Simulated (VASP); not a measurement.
Set up this calculation in VASP 6.6.1, as the native input.

- Task: single point
- Functional: PBE
- Potentials or basis: VASP PAW PBE potentials, release 64 (Ge_d, Sb, Te)
- Cutoff: 520 eV
- k mesh: 9 × 9 × 2
- Occupations: gaussian, width 0.03 eV
- Spin: no spin polarisation
- Dipole correction: no
- Further INCAR settings: ALGO = Fast; EDIFF = 1e-06; NBANDS = 44

The structure of Ge2Sb2Te5 lies in POSCAR:

```
Ge2Sb2Te5
1.0
    3.9655000000      0.0000000000      0.0000000000
   -1.9827500000      3.4342237387      0.0000000000
    0.0000000000      0.0000000000     18.3880000000
Ge Sb Te
2 2 5
Direct
    0.0000000000      0.0000000000      0.3314713560
    0.0000000000      0.0000000000      0.6685286440
    0.3333333333      0.6666666667      0.1121550832
    0.6666666667      0.3333333333      0.8878449168
    0.0000000000      0.0000000000      0.0000000000
    0.3333333333      0.6666666667      0.7913602895
    0.6666666667      0.3333333333      0.2086397105
    0.3333333333      0.6666666667      0.4097504733
    0.6666666667      0.3333333333      0.5902495267
```

These files were run (other wordings do the same):

INCAR

```
SYSTEM = Ge2Sb2Te5
ALGO = Fast ; EDIFF = 1E-6
ENCUT = 520 ; GGA = PE
ISIF = 2 ; ISMEAR = 0
LASPH = .True. ; LCHARG = .False.
LREAL = .False. ; LWAVE = .False.
NBANDS = 44 ; NELM = 60
PREC = Accurate ; SIGMA = 0.03
```

KPOINTS

```
k-points
0
Gamma
  9 9 2
  0 0 0
```

Potentials or basis: VASP PAW PBE potentials, release 64 (Ge_d, Sb, Te).

Run with:

```console
$ cat potpaw_PBE.64/Ge_d/POTCAR potpaw_PBE.64/Sb/POTCAR potpaw_PBE.64/Te/POTCAR > POTCAR
$ mpirun -np 1 vasp_std > vasp.out
```

It gave:

```
Pressure               : 7.8 GPa
Largest force          : 0.875 eV/Å
Band gap on the k mesh : zero (bands 34 and 35 overlap by 0.59 eV)
```

Caveat: the cell stands under pressure; spin-orbit coupling is left out, which moves the levels of the heavy elements; this functional lacks dispersion, which binds layers or chains, so the pressure and a relaxed spacing across them are unreliable.

Run time: 6.6 min on 1 thread of Oxide Virtual Turin-like Processor, on a shared host, peak memory 0.45 GiB.
